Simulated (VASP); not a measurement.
# As in VASP: single point with PBE

Aim: the single point of As with PBE.

All numbers are computed with VASP 6.6.1; they aren't measurements. Logs are shortened: lines on timing, memory, paths and dates and some standing lists are left out, and cuts for length are marked.

**1. The cell of the first run**

The cell holds a single atom in a box, 1 atom: a = 14.000 Å, b = 14.400 Å, c = 14.800 Å, α = 90.00°, β = 90.00°, γ = 90.00°.

**2. Single point, PBE, collinear spin**

File INCAR:

```
SYSTEM = As
  PREC = Accurate
  ENCUT = 400
  EDIFF = 1E-6
  ISMEAR = -1
  SIGMA = 0.01
  LREAL = .FALSE.
  LASPH = .TRUE.
  NELM = 200
  ALGO = Normal
  ISIF = 2
  LWAVE = .FALSE.
  LCHARG = .TRUE.
  ISPIN = 2
  MAGMOM = 1
  LORBIT = 11
  GGA = PE
  LELF = .TRUE.
  LVHAR = .TRUE.
  NBANDS = 12
  ISYM = 0
  GGA_COMPAT = .FALSE.
```

File KPOINTS:

```
Automatic mesh
0
G
  1 1 1
  0 0 0
```

File POSCAR:

```
As
1.0
   14.0000000000      0.0000000000      0.0000000000
    0.0000000000     14.4000000000      0.0000000000
    0.0000000000      0.0000000000     14.8000000000
As
1
Direct
    0.5000000000      0.5000000000      0.5000000000
```

Potentials or basis: VASP PAW PBE potentials, release 64 (As).

Command:

```sh
$ cat potpaw_PBE.64/As/POTCAR > POTCAR
$ mpirun -np 1 vasp_gam > vasp.out
```

OUTCAR:

```text
SYSTEM = As
   PREC = Accurate
   ENCUT = 400
   EDIFF = 1E-6
   ISMEAR = -1
   LREAL = .FALSE.
   LASPH = .TRUE.
   NELM = 200
   ISIF = 2
   ISPIN = 2
   LORBIT = 11
   GGA = PE
   ISYM = 0

 ion  position               nearest neighbor table
   1  0.500  0.500  0.500-

IMPORTANT INFORMATION: All symmetrisations will be switched off!
NOSYMM: (Re-)initialisation of all symmetry stuff for point group C_1.

----------------------------------------------------------------------------------------

                                     Primitive cell

  volume of cell :    2983.6800

  direct lattice vectors                    reciprocal lattice vectors
    14.000000000  0.000000000  0.000000000     0.071428571  0.000000000  0.000000000
     0.000000000 14.400000000  0.000000000     0.000000000  0.069444444  0.000000000
     0.000000000  0.000000000 14.800000000     0.000000000  0.000000000  0.067567568

  length of vectors
    14.000000000 14.400000000 14.800000000     0.071428571  0.069444444  0.067567568

  position of ions in fractional coordinates (direct lattice)
     0.500000000  0.500000000  0.500000000

  ion indices of the primitive-cell ions
   primitive index   ion index
                 1           1

----------------------------------------------------------------------------------------

 KPOINTS: Automatic mesh

Automatic generation of k-mesh.
 Grid dimensions read from file:
 generate k-points for:    1    1    1

 Generating k-lattice:

  Cartesian coordinates                     Fractional coordinates (reciprocal lattice)
     0.071428571  0.000000000  0.000000000     1.000000000  0.000000000  0.000000000
     0.000000000  0.069444444  0.000000000     0.000000000  1.000000000  0.000000000
     0.000000000  0.000000000  0.067567568     0.000000000  0.000000000  1.000000000

  Length of vectors
     0.071428571  0.069444444  0.067567568

  Shift w.r.t. Gamma in fractional coordinates (k-lattice)
     0.000000000  0.000000000  0.000000000

 Subroutine IBZKPT returns following result:
 ===========================================

 Found      1 irreducible k-points:

 Following reciprocal coordinates:
            Coordinates               Weight
  0.000000  0.000000  0.000000      1.000000
   k-points           NKPTS =      1   k-points in BZ     NKDIM =      1   number of bands    NBANDS=     12
   number of dos      NEDOS =    301   number of ions     NIONS =      1
   total plane-waves  NPLWV = 903168
   dimension x,y,z NGX =    96 NGY =   96 NGZ =   98
   dimension x,y,z NGXF=   192 NGYF=  192 NGZF=  196
   ions per type =               1
   NGX,Y,Z   is equivalent  to a cutoff of  11.40, 11.08, 11.01 a.u.
   NGXF,Y,Z  is equivalent  to a cutoff of  22.80, 22.17, 22.02 a.u.
 SYSTEM =  As
   PREC   = accura    normal or accurate (medium, high low for compatibility)
   ISTART =      0    job   : 0-new  1-cont  2-samecut
   ICHARG =      2    charge: 1-file 2-atom 10-const
   ISPIN  =      2    spin polarized calculation?
   LNONCOLLINEAR =      F non collinear calculations
   LSORBIT =      F    spin-orbit coupling
   LASPH  =      T    aspherical Exc in radial PAW
   ENCUT  =  400.0 eV  29.40 Ry    5.42 a.u.  22.83 23.48 24.14*2*pi/ulx,y,z
   NELM   =    200;   NELMIN=  2; NELMDL= -5     # of ELM steps
   EDIFF  = 0.1E-05   stopping-criterion for ELM
   LREAL  =      F    real-space projection
   EDIFFG = 0.1E-04   stopping-criterion for IOM
   NSW    =      0    number of steps for IOM
   IBRION =     -1    ionic relax: 0-MD 1-quasi-New 2-CG
   NFREE  =      0    steps in history (QN), initial steepest desc. (CG)
   ISIF   =      2    stress and relaxation
   ISYM   =      0    0-nonsym 1-usesym 2-fastsym
   POTIM  = 0.5000    time-step for ionic-motion
   TEBEG  =    0.0;   TEEND  =   0.0 temperature during run
   PSTRESS=    0.0 pullay stress
   NELECT =       5.0000    total number of electrons
   NUPDOWN=      -1.0000    fix difference up-down
   EMIN   =  10.00;   EMAX   =-10.00  energy-range for DOS
   EFERMI =   0.00;   METHOD = LEGACY
   ISMEAR =    -1;   SIGMA  =   0.01  broadening in eV -4-tet -1-fermi 0-gaus
   EFERMI_NEDOS =   21; number of points for ismear=-14 and -15
   IALGO  =     38    algorithm
   IMIX   =      4    mixing-type and parameters
     AMIX     =   0.40;   BMIX     =  1.00
     AMIX_MAG =   1.60;   BMIX_MAG =  1.00
  volume/ion in A,a.u.               =    2983.68     20134.87
  Fermi-wavevector in a.u.,A,eV,Ry     =   0.194453  0.367462  0.514462  0.037812
  Thomas-Fermi vector in A             =   0.940288
   LORBIT       =     11    0 simple, 1 ext, 2 COOP (PROOUT), +10 PAW based schemes
   GGA     = PE    functional components
   LHFCALC =     F    Hartree Fock is set to
   AEXX    =    0.0000 exact exchange contribution
   IVDW    =     0    specifies the selected vdW correction
   LEPSILON=     F    determine dielectric tensor
   LRPA    =     F    only Hartree local field effects (RPA)
 spin polarized calculation
  energy-cutoff  :      400.00
  volume of cell :     2983.68
 maximum number of plane-waves:     27122
 NGX is ok and might be reduce to    90

 number of electron       4.9999999 magnetization       3.0000020

 Free energy of the ion-electron system (eV)
  ---------------------------------------------------
  ext. energy  EPLUGINS =         0.00000000
  ---------------------------------------------------
  free energy    TOTEN  =        -1.70131452 eV

  energy without entropy =       -1.70131452  energy(sigma->0) =       -1.70131452

 E-fermi :  -5.5849     XC(G=0):  -0.2713

 val. band max:       -5.8451997269   @ k =   0.0000   0.0000   0.0000
 cond. band min:      -3.5490957088   @ k =   0.0000   0.0000   0.0000
 fundamental gap:      2.2961040181
 Fermi energy:        -5.5849416799

 spin component 1

 k-point     1 :       0.0000    0.0000    0.0000
  band No.  band energies     occupation
      1     -15.1315      1.00000
      2      -5.8452      1.00000
      3      -5.8452      1.00000
      4      -5.8452      1.00000
      5      -0.5853      0.00000
      6       0.3184      0.00000
      7       0.3997      0.00000
      8       0.4278      0.00000
      9       0.4592      0.00000
     10       0.5680      0.00000
     11       0.5863      0.00000
     12       1.1975      0.00000
 Fermi energy:        -5.5849416799

 spin component 2

 k-point     1 :       0.0000    0.0000    0.0000
  band No.  band energies     occupation
      1     -12.8557      1.00000
      2      -3.5491      0.00000
      3      -3.5491      0.00000
      4      -3.5491      0.00000
      5      -0.0070      0.00000
      6       0.6581      0.00000
      7       0.7327      0.00000
      8       0.7419      0.00000
      9       0.7768      0.00000
     10       0.7814      0.00000
     11       0.8239      0.00000
     12       1.4104      0.00000

------------------------ aborting loop because EDIFF is reached ----------------------------------------

  FORCE on cell =-STRESS in cart. coord.  units (eV):
  Direction    XX          YY          ZZ          XY          YZ          ZX
  --------------------------------------------------------------------------------------
  -------------------------------------------------------------------------------------
  Total       -0.0035444     -0.0033173     -0.0031381      0.0000000      0.0000000     -0.0000000
  in kB       -0.0019033     -0.0017813     -0.0016851      0.0000000      0.0000000     -0.0000000
  external PRESSURE =      -0.0017899 kB  Pullay stress =       0.0000000 kB

 VOLUME and BASIS-vectors are now :
 -----------------------------------------------------------------------------
  energy-cutoff  :      400.00
  volume of cell :     2983.68
      direct lattice vectors                 reciprocal lattice vectors
    14.000000000  0.000000000  0.000000000     0.071428571  0.000000000  0.000000000
     0.000000000 14.400000000  0.000000000     0.000000000  0.069444444  0.000000000
     0.000000000  0.000000000 14.800000000     0.000000000  0.000000000  0.067567568

 POSITION                                       TOTAL-FORCE (eV/Angst)
 -----------------------------------------------------------------------------------
      7.00000      7.20000      7.40000         0.000000      0.000000      0.000000
 -----------------------------------------------------------------------------------
    total drift:                                0.000000      0.000000      0.000000

  FREE ENERGIE OF THE ION-ELECTRON SYSTEM (eV)
  ---------------------------------------------------
  free  energy   TOTEN  =        -1.7013145209 eV

  energy  without entropy=       -1.7013145209  energy(sigma->0) =       -1.70131452

 total charge

# of ion       s       p       d       tot
------------------------------------------
    1        1.327   1.247   0.000   2.574

 magnetization (x)

# of ion       s       p       d       tot
------------------------------------------
    1        0.007   1.247   0.000   1.255
```

Wall time 5.8 min (1 thread of Intel Xeon 8481C, shared host); peak memory 1.9 GiB.

Results:

```yaml
Free_energy: -1.7013 eV
Pressure: 0.0 GPa
Band_gap_on_the_k_mesh: 2.30 eV
Net_moment: 3.00 μB per cell
Site_moments: As +1.25 μB
Valence_electrons_inside_the_program's_atomic_spheres: As 2.57
```
